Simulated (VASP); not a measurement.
# Si (a cell with a defect) in VASP: a series of runs, part 2 of 2

VASP 6.6.1.

## 3. Single point, PBE

INCAR

```
ALGO     = Normal         # electronic algorithm
EDIFF    = 1E-7           # SCF threshold, eV
ENCUT    = 520            # plane-wave cutoff, eV
GGA      = PE             # functional
ISIF     = 2              # what is computed and relaxed
ISMEAR   = 0              # smearing method
LASPH    = True           # aspherical terms in the spheres
LCHARG   = True           # write CHGCAR
LELF     = True           # ELF
LREAL    = Auto         
LVHAR    = True         
LWAVE    = False          # write WAVECAR
NBANDS   = 163            # bands
NELECT   = 250.0        
NELM     = 60             # most SCF steps
PREC     = Accurate       # precision mode
SIGMA    = 0.05           # smearing width, eV
```

KPOINTS

```
k-points
0
Gamma
  1 1 1
```

POSCAR

```
Si
1.0
   10.8600000000      0.0000000000      0.0000000000
    0.0000000000     10.8600000000      0.0000000000
    0.0000000000      0.0000000000     10.8600000000
Si
63
Direct
    0.5007649770     -0.0015510035      0.0007649770
    0.6265007994      0.1270242377      0.1265007994
    0.7500928919      0.2499071081     -0.0007000554
    0.8729757623      0.3734992006      0.1265007994
    0.7501374072      0.0001374072      0.2501374072
    0.7501374072      0.2498625928      0.4998625928
   -0.0000928919      0.0000928919     -0.0007000554
    0.1234992006      0.1229757623      0.1265007994
    0.2492350230      0.2515510035      0.0007649770
    0.3750572881      0.3750322981      0.1249677019
    0.4998360367      0.5001639633     -0.0001639633
    0.6249677019      0.6249427119      0.1249677019
    0.7484489965      0.7507649770      0.0007649770
    0.8770242377      0.8765007994      0.1265007994
    0.2507000554      0.0000928919      0.2500928919
    0.3750000000      0.1250000000      0.3750000000
    0.4992999446      0.2499071081      0.2500928919
    0.6265007994      0.3734992006      0.3729757623
    0.7500928919      0.5007000554      0.2500928919
    0.8750000000      0.6250000000      0.3750000000
    0.4992999446      0.0000928919      0.4999071081
    0.6265007994      0.1229757623      0.6234992006
    0.8770242377      0.3734992006      0.6234992006
    0.7500928919      0.0000928919      0.7507000554
    0.8750000000      0.1250000000      0.8750000000
    0.0015510035      0.4992350230      0.0007649770
    0.1250322981      0.6250572881      0.1249677019
    0.2501639633      0.7498360367     -0.0001639633
    0.3749427119      0.8749677019      0.1249677019
   -0.0001374072      0.2498625928      0.2501374072
    0.1234992006      0.3734992006      0.3770242377
    0.2492350230      0.4992350230      0.2484489965
    0.3750000000      0.6250000000      0.3750000000
    0.5007649770      0.7507649770      0.2484489965
    0.6265007994      0.8765007994      0.3770242377
   -0.0001374072      0.0001374072      0.4998625928
    0.1234992006      0.1270242377      0.6234992006
    0.2507000554      0.2499071081      0.4999071081
    0.3749427119      0.3750322981      0.6250322981
    0.5007649770      0.4992350230      0.5015510035
    0.6249677019      0.6250572881      0.6250322981
    0.7500928919      0.7492999446      0.4999071081
    0.8729757623      0.8765007994      0.6234992006
    0.2492350230     -0.0015510035      0.7492350230
    0.3750000000      0.1250000000      0.8750000000
    0.5007649770      0.2515510035      0.7492350230
    0.6249677019      0.3750322981      0.8750572881
    0.7484489965      0.4992350230      0.7492350230
    0.8750000000      0.6250000000      0.8750000000
   -0.0000928919      0.7492999446      0.2500928919
    0.1234992006      0.8765007994      0.3729757623
   -0.0000928919      0.5007000554      0.4999071081
    0.1250322981      0.6249427119      0.6250322981
    0.2492350230      0.7507649770      0.5015510035
    0.3750572881      0.8749677019      0.6250322981
   -0.0000928919      0.2499071081      0.7507000554
    0.1250322981      0.3750322981      0.8749427119
    0.2501639633      0.5001639633      0.7501639633
    0.3750000000      0.6250000000      0.8750000000
    0.4998360367      0.7498360367      0.7501639633
    0.6249677019      0.8749677019      0.8749427119
    0.0015510035      0.7507649770      0.7492350230
    0.1250322981      0.8749677019      0.8750572881
```

Potentials or basis: VASP PAW PBE potentials, release 64 (Si).

Command:

```console
$ cat potpaw_PBE.64/Si/POTCAR > POTCAR
$ mpirun -np 1 vasp_gam > vasp.out
```

Wall time 3.5 min (1 thread of AMD EPYC 9R45 (Zen 5), shared host); peak memory 0.97 GiB.

It converged, with:

| Property | Result |
| --- | --- |
| Free energy | -344.4717 eV |
| Largest force | 0.012 eV/Å |

Forces in eV/Å, atoms in the order of the input:
```
Si  -0.005  0.009 -0.005
Si   0.006 -0.001  0.006
Si   0.006 -0.006 -0.001
Si   0.001 -0.006  0.006
Si  -0.007 -0.007 -0.007
Si  -0.007  0.007  0.007
Si  -0.006  0.006 -0.001
Si  -0.006  0.001  0.006
Si   0.005 -0.009 -0.005
Si  -0.003 -0.002  0.002
Si  -0.002  0.002 -0.002
Si   0.002  0.003  0.002
Si   0.009 -0.005 -0.005
Si  -0.001  0.006  0.006
Si   0.001  0.006  0.006
Si   0.000  0.000  0.000
Si  -0.001 -0.006  0.006
Si   0.006 -0.006  0.001
Si   0.006  0.001  0.006
Si   0.000  0.000  0.000
Si  -0.001  0.006 -0.006
Si   0.006  0.001 -0.006
Si  -0.001 -0.006 -0.006
Si   0.006  0.006  0.001
Si   0.000  0.000  0.000
Si  -0.009  0.005 -0.005
Si  -0.002 -0.003  0.002
Si   0.002 -0.002 -0.002
Si   0.003  0.002  0.002
Si   0.007  0.007 -0.007
Si  -0.006 -0.006 -0.001
Si   0.005  0.005  0.009
Si   0.000  0.000  0.000
Si  -0.005 -0.005  0.009
Si   0.006  0.006 -0.001
Si   0.007 -0.007  0.007
Si  -0.006 -0.001 -0.006
Si   0.001 -0.006 -0.006
Si   0.003 -0.002 -0.002
Si  -0.005  0.005 -0.009
Si   0.002 -0.003 -0.002
Si   0.006 -0.001 -0.006
Si   0.001  0.006 -0.006
Si   0.005  0.009  0.005
Si   0.000  0.000  0.000
Si  -0.005 -0.009  0.005
Si   0.002 -0.002 -0.003
Si   0.009  0.005  0.005
Si   0.000  0.000  0.000
Si  -0.006 -0.001  0.006
Si  -0.006  0.006  0.001
Si  -0.006  0.001 -0.006
Si  -0.002  0.003 -0.002
Si   0.005 -0.005 -0.009
Si  -0.003  0.002 -0.002
Si  -0.006 -0.006  0.001
Si  -0.002 -0.002  0.003
Si   0.002  0.002  0.002
Si   0.000  0.000  0.000
Si  -0.002 -0.002  0.002
Si   0.002  0.002  0.003
Si  -0.009 -0.005  0.005
Si  -0.002  0.002 -0.003
```

Levels at points of the mesh, in eV from the Fermi level:
```
           k point  band 122  band 123  band 124  band 125  band 126  band 127  band 128  band 129
(0.00, 0.00, 0.00)     -1.15     -0.27     -0.27     -0.27      0.63      0.63      0.63      0.84
```

Caveat: the k points lie up to 0.58 Å⁻¹ apart; the cell carries a net charge on a neutralising background, which shifts energy and pressure; the cell is charged against a uniform background, so pressure and absolute levels hang on convention.

## 4. Single point, PBE

INCAR

```
SYSTEM = Si
ALGO = Normal
EDIFF = 1E-6
ENCUT = 520
GGA = PE
ISIF = 2
ISMEAR = 0
LASPH = .TRUE.
LCHARG = .FALSE.
LREAL = Auto
LWAVE = .FALSE.
NBANDS = 163
NELECT = 250.0
NELM = 100
PREC = Accurate
SIGMA = 0.05
```

KPOINTS

```
k-points
0
G
  1 1 1
  0 0 0
```

POSCAR

```
Si
1.0
   10.8600000000      0.0000000000      0.0000000000
    0.0000000000     10.8600000000      0.0000000000
    0.0000000000      0.0000000000     10.8600000000
Si
63
Direct
    0.5001171271      0.0004340700      0.0001576427
    0.6251556169      0.1257209024      0.1243960405
    0.7499846225      0.2505033149      0.0000248619
    0.8747525783      0.3752429098      0.1244924494
    0.7479880295      0.0020113260      0.2515686924
    0.8754483425      0.1250662983      0.3748636280
    0.0000569982      0.0003560773      0.0000600368
    0.1243113260      0.1238701657      0.1258771639
    0.2500283610      0.2503571823      0.0001115101
    0.3756673112      0.3769798343      0.1258312155
    0.4999072744      0.5004968692      0.0000141805
    0.6233241252      0.6247830571      0.1258833333
    0.7500223757      0.7504197053      0.0003117864
    0.8766572744      0.8761242173      0.1259863720
    0.2501189687      0.0004184162      0.2502009208
    0.3743162063      0.1256210866      0.3753655617
    0.5013811234      0.2484313076      0.2516160221
    0.6246529466      0.3758071823      0.3747764273
    0.7519816759      0.4990978821      0.2515701657
    0.8748722836      0.6260810313      0.3753139963
    0.5016072744      0.0020045120      0.4980584715
    0.6251309392      0.1253753223      0.6250627072
    0.8751546961      0.3754960405      0.6253230203
    0.7521522099      0.0019725599      0.7485653775
    0.8749038674      0.1255306630      0.8758460405
   -0.0000230203      0.5002526703      0.0001449355
    0.1251150092      0.6254494475      0.1249526703
    0.2500416206      0.7504503683      0.0002215470
    0.3749413444      0.8753391344      0.1250435543
   -0.0014247698      0.2525313076      0.2516468692
    0.1256566298      0.3753415285      0.3753926335
    0.2499303867      0.5004319521      0.2501974217
    0.3756179558      0.6246662983      0.3738036832
    0.4998964088      0.7504812155      0.2503211786
    0.6251913444      0.8748099448      0.3752601289
   -0.0013485267      0.0018512891      0.5021979742
    0.1257796501      0.1255553407      0.6250415285
    0.2500056169      0.2504866483      0.5002183241
    0.3743706262      0.3752102210      0.6251794659
    0.5015048803      0.4988921731      0.5022903315
    0.6252604052      0.6261312155      0.6250152855
    0.7500514733      0.7504683241      0.5001082873
    0.8749249540      0.8746851750      0.6250433702
    0.2501576427      0.0004636280      0.7501452118
    0.3758891344      0.1239586556      0.8744333333
    0.5017065378      0.2522957643      0.7485968692
    0.6251051565      0.3753903315      0.8757692449
    0.7481075506      0.4989545120      0.7486844383
    0.8764709945      0.6246896869      0.8746168508
    0.0001077348      0.7502418048      0.2502075506
    0.1244058932      0.8760592081      0.3736380295
   -0.0015255985      0.4989601289      0.4981850829
    0.1241644567      0.6247451197      0.6267354512
    0.2500081952      0.7504252302      0.5003129834
    0.3759341621      0.8761728361      0.6266326888
   -0.0014583794      0.2483673112      0.7486790055
    0.1243377532      0.3768690608      0.8743568140
    0.2500587477      0.5004834254      0.7501697974
    0.3748567219      0.6256883978      0.8752519337
    0.5001643646      0.7503782689      0.7501812155
    0.6236918048      0.8761716390      0.8744178637
   -0.0000305709      0.7504756906      0.7503347145
    0.1252896869      0.8753141805      0.8752924494
```

Potentials or basis: VASP PAW PBE potentials, release 64 (Si).

Command:

```console
$ cat potpaw_PBE.64/Si/POTCAR > POTCAR
$ mpirun -np 1 vasp_gam > vasp.out
```

OUTCAR:

```text
SYSTEM = Si
   EDIFF = 1E-6
   ENCUT = 520
   GGA = PE
   ISIF = 2
   ISMEAR = 0
   LASPH = .TRUE.
   LREAL = Auto
   NELECT = 250.0
   NELM = 100
   PREC = Accurate

 ion  position               nearest neighbor table
   1  0.500  0.000  0.000-  45 2.34  61 2.34   2 2.35  29 2.35
   2  0.625  0.126  0.124-  17 2.34   5 2.34   3 2.34   1 2.35
   3  0.750  0.251  0.000-   4 2.34   2 2.34  47 2.35  25 2.35
   4  0.875  0.375  0.124-  30 2.34  19 2.34   3 2.34  26 2.35
   5  0.748  0.002  0.252-  35 2.34   2 2.34   6 2.34  14 2.38
   6  0.875  0.125  0.375-  36 2.34  30 2.34   5 2.34
   7  0.000  0.000  0.000-  14 2.34   8 2.34  25 2.35  63 2.35
   8  0.124  0.124  0.126-  15 2.34   7 2.34   9 2.37  30 2.38
   9  0.250  0.250  0.000-  45 2.37  57 2.37   8 2.37  10 2.37
  10  0.376  0.377  0.126-  32 2.34  11 2.34   9 2.37  17 2.38
  11  0.500  0.500  0.000-  12 2.34  10 2.34  47 2.35  59 2.35
  12  0.623  0.625  0.126-  34 2.34  11 2.34  13 2.37  19 2.38
  13  0.750  0.750  0.000-  49 2.37  12 2.37  61 2.37  14 2.37
  14  0.877  0.876  0.126-  50 2.34   7 2.34  13 2.37   5 2.38
  15  0.250  0.000  0.250-  51 2.34   8 2.34  16 2.35  29 2.35
  16  0.374  0.126  0.375-  21 2.34  17 2.34  38 2.35  15 2.35
  17  0.501  0.248  0.252-  16 2.34   2 2.34  18 2.34  10 2.38
[... 44 lines left out ...]
  62  1.000  0.750  0.750-  53 2.34  49 2.34  43 2.35  63 2.35
  63  0.125  0.875  0.875-  28 2.35   7 2.35  62 2.35  44 2.35

  LATTYP: Found a simple cubic cell.
 ALAT       =    10.8600000000

  Lattice vectors:

 A1 = (  10.8600000000,   0.0000000000,   0.0000000000)
 A2 = (   0.0000000000,  10.8600000000,   0.0000000000)
 A3 = (   0.0000000000,   0.0000000000,  10.8600000000)

Analysis of symmetry for initial positions (statically):
=====================================================================
 Subroutine PRICEL returns:
 Original cell was already a primitive cell.

[... 241 lines left out ...]
  Fermi-wavevector in a.u.,A,eV,Ry     =   0.949639  1.794557 12.269916  0.901813
  Thomas-Fermi vector in A             =   2.077940
   LORBIT       =      0    0 simple, 1 ext, 2 COOP (PROOUT), +10 PAW based schemes
   GGA     = PE    functional components
   LHFCALC =     F    Hartree Fock is set to
   AEXX    =    0.0000 exact exchange contribution
   IVDW    =     0    specifies the selected vdW correction
   LEPSILON=     F    determine dielectric tensor
   LRPA    =     F    only Hartree local field effects (RPA)
 non-spin polarized calculation
 Gauss-broadening in eV      SIGMA  =   0.05
  energy-cutoff  :      520.00
  volume of cell :     1280.82
 maximum number of plane-waves:     17229
 NGX is ok and might be reduce to    84
   NGX = 41   NGY = 41   NGZ = 41

 number of electron     249.9999980 magnetization

 Free energy of the ion-electron system (eV)
  ---------------------------------------------------
  ext. energy  EPLUGINS =         0.00000000
  ---------------------------------------------------
  free energy    TOTEN  =      -344.47138185 eV

  energy without entropy =     -344.47138185  energy(sigma->0) =     -344.47138185

 E-fermi :   5.6412     XC(G=0):  -9.2996

 val. band max:        5.4019424431   @ k =   0.0000   0.0000   0.0000
 cond. band min:       6.2946976643   @ k =   0.0000   0.0000   0.0000
 fundamental gap:      0.8927552211
 Fermi energy:         5.6412130623

 k-point     1 :       0.0000    0.0000    0.0000
  band No.  band energies     occupation
      1      -6.2019      2.00000
      2      -5.1581      2.00000
      3      -5.1579      2.00000
      4      -5.1577      2.00000
      5      -5.1436      2.00000
      6      -5.1435      2.00000
[... 129 lines left out ...]
    136       6.8888      0.00000
    137       6.9164      0.00000
 [bands above 137 left out]

------------------------ aborting loop because EDIFF is reached ----------------------------------------

  FORCE on cell =-STRESS in cart. coord.  units (eV):
  Direction    XX          YY          ZZ          XY          YZ          ZX
  --------------------------------------------------------------------------------------
  -------------------------------------------------------------------------------------
  Total       -1.8757585     -1.8816609     -1.8784300     -0.0453327      0.0070989      0.0036406
  in kB       -2.3463782     -2.3537615     -2.3497201     -0.0567065      0.0088800      0.0045540
  external PRESSURE =      -2.3499533 kB  Pullay stress =       0.0000000 kB

 VOLUME and BASIS-vectors are now :
 -----------------------------------------------------------------------------
  energy-cutoff  :      520.00
  volume of cell :     1280.82
      direct lattice vectors                 reciprocal lattice vectors
    10.860000000  0.000000000  0.000000000     0.092081031  0.000000000  0.000000000
     0.000000000 10.860000000  0.000000000     0.000000000  0.092081031  0.000000000
     0.000000000  0.000000000 10.860000000     0.000000000  0.000000000  0.092081031

 POSITION                                       TOTAL-FORCE (eV/Angst)
 -----------------------------------------------------------------------------------
      5.43127      0.00471      0.00171         0.003452     -0.000180      0.005756
      6.78919      1.36533      1.35094        -0.000767     -0.007348      0.002957
      8.14483      2.72047      0.00027        -0.000276      0.000912      0.002617
      9.49981      4.07514      1.35199         0.008141      0.002621      0.001496
      8.12315      0.02184      2.73204         0.000862     -0.004335     -0.000960
      9.50737      1.35822      4.07102        -0.004558     -0.003100     -0.002872
[... 55 lines left out ...]
     10.85967      8.15017      8.14863         0.000869      0.002736     -0.002365
      1.36065      9.50591      9.50568        -0.004882     -0.002753     -0.006857
 -----------------------------------------------------------------------------------
    total drift:                                0.007481      0.074856      0.035520

  FREE ENERGIE OF THE ION-ELECTRON SYSTEM (eV)
  ---------------------------------------------------
  free  energy   TOTEN  =      -344.4713818493 eV

  energy  without entropy=     -344.4713818493  energy(sigma->0) =     -344.47138185
```

OSZICAR:

```text
N       E                     dE             d eps       ncg     rms          rms(c)
DAV:   1     0.123531631332E+04    0.12353E+04   -0.10845E+05   326   0.134E+03
DAV:   2    -0.176393069003E+03   -0.14117E+04   -0.13344E+04   425   0.216E+02
DAV:   3    -0.344736912140E+03   -0.16834E+03   -0.16213E+03   404   0.630E+01
DAV:   4    -0.350317209089E+03   -0.55803E+01   -0.55430E+01   380   0.137E+01
DAV:   5    -0.350468391166E+03   -0.15118E+00   -0.15072E+00   380   0.252E+00    0.277E+01
DAV:   6    -0.346173024363E+03    0.42954E+01   -0.34643E+00   380   0.306E+00    0.167E+01
DAV:   7    -0.344441522769E+03    0.17315E+01   -0.54297E+00   348   0.364E+00    0.216E+00
DAV:   8    -0.344453048722E+03   -0.11526E-01   -0.63866E-01   388   0.130E+00    0.983E-01
DAV:   9    -0.344464689596E+03   -0.11641E-01   -0.11759E-01   388   0.634E-01    0.484E-01
DAV:  10    -0.344469950596E+03   -0.52610E-02   -0.54200E-02   364   0.345E-01    0.229E-01
DAV:  11    -0.344470617687E+03   -0.66709E-03   -0.72763E-03   364   0.154E-01    0.141E-01
DAV:  12    -0.344471386990E+03   -0.76930E-03   -0.26853E-03   380   0.899E-02    0.649E-02
DAV:  13    -0.344471365657E+03    0.21333E-04   -0.13017E-03   372   0.584E-02    0.239E-02
DAV:  14    -0.344471377333E+03   -0.11676E-04   -0.99198E-05   380   0.173E-02    0.172E-02
DAV:  15    -0.344471379914E+03   -0.25813E-05   -0.11966E-05   356   0.723E-03    0.479E-03
DAV:  16    -0.344471381109E+03   -0.11951E-05   -0.28384E-06   252   0.328E-03    0.515E-03
DAV:  17    -0.344471381849E+03   -0.73993E-06   -0.17171E-06   204   0.242E-03
   1 F= -.34447138E+03 E0= -.34447138E+03  d E =-.926485E-11
```

stdout:

```text
POSCAR found type information on POSCAR Si
 POSCAR found :  1 types and      63 ions
 scaLAPACK will be used
 LDA part: xc-table for (Slater+PW92), standard interpolation
 POSCAR, INCAR and KPOINTS ok, starting setup
 FFT: planning ... GRIDC
 FFT: planning ... GRID_SOFT
 FFT: planning ... GRID
 WAVECAR not read
 entering main loop
 the old and the new charge density differ
 old charge density:   252.00000 new  250.00000
    0.277E+01
```

It took 3.2 min on 1 thread of AMD EPYC 9R45 (Zen 5), shared host; peak memory 0.96 GiB.

What came out:

```
Free energy   : -344.4714 eV
Largest force : 0.012 eV/Å
```

Forces on the atoms (eV/Å):
```
Si   0.003  0.000  0.006
Si  -0.001 -0.007  0.003
Si   0.000  0.001  0.003
Si   0.008  0.003  0.001
Si   0.001 -0.004 -0.001
Si  -0.005 -0.003 -0.003
Si   0.001  0.008  0.007
Si  -0.003  0.001  0.002
Si   0.001  0.008  0.004
Si   0.001 -0.001  0.000
Si   0.002 -0.002  0.005
Si   0.000 -0.003  0.002
Si   0.001  0.008  0.000
Si  -0.005 -0.001 -0.002
Si   0.000  0.007 -0.001
Si  -0.003 -0.001 -0.003
Si   0.005  0.000 -0.004
Si  -0.004  0.001 -0.002
Si   0.000 -0.010 -0.001
Si  -0.001  0.005 -0.001
Si   0.000 -0.001  0.003
Si  -0.003 -0.008  0.007
Si   0.004  0.002  0.002
Si  -0.005 -0.003  0.001
Si   0.000  0.002  0.001
Si   0.002  0.007  0.010
Si   0.001 -0.004  0.000
Si  -0.001  0.003  0.002
Si   0.001 -0.005 -0.001
Si  -0.002 -0.003 -0.002
Si   0.004 -0.001 -0.005
Si  -0.001  0.001  0.001
Si   0.007 -0.003 -0.003
Si   0.003  0.002 -0.003
Si  -0.001 -0.001 -0.006
Si   0.001 -0.008  0.002
Si  -0.002 -0.003  0.002
Si   0.002  0.003  0.002
Si   0.003  0.002 -0.006
Si  -0.002  0.003  0.001
Si  -0.001 -0.004 -0.001
Si  -0.001  0.004  0.003
Si   0.006  0.006 -0.003
Si  -0.003 -0.001  0.000
Si  -0.002 -0.006 -0.004
Si  -0.003  0.010 -0.001
Si   0.003 -0.004 -0.001
Si  -0.004  0.000 -0.004
Si   0.006 -0.002 -0.007
Si   0.000  0.009  0.001
Si  -0.003  0.001  0.003
Si  -0.002 -0.006  0.002
Si   0.004 -0.005  0.003
Si   0.001  0.005 -0.002
Si  -0.002  0.001  0.005
Si   0.002 -0.003 -0.004
Si  -0.002  0.001  0.003
Si   0.000  0.000 -0.001
Si  -0.001 -0.005 -0.002
Si   0.001  0.007 -0.001
Si  -0.004  0.002 -0.001
Si   0.001  0.003 -0.002
Si  -0.005 -0.003 -0.007
```

Levels at points of the mesh, in eV from the Fermi level:
| k point | band 122 | band 123 | band 124 | band 125 | band 126 | band 127 | band 128 | band 129 |
| --- | --- | --- | --- | --- | --- | --- | --- | --- |
| (0.00, 0.00, 0.00) | -1.13 | -0.24 | -0.24 | -0.24 | 0.65 | 0.65 | 0.66 | 0.86 |

Caveat: the k points lie up to 0.58 Å⁻¹ apart; the cell carries a net charge on a neutralising background, which shifts energy and pressure; the cell is charged against a uniform background, so pressure and absolute levels hang on convention.
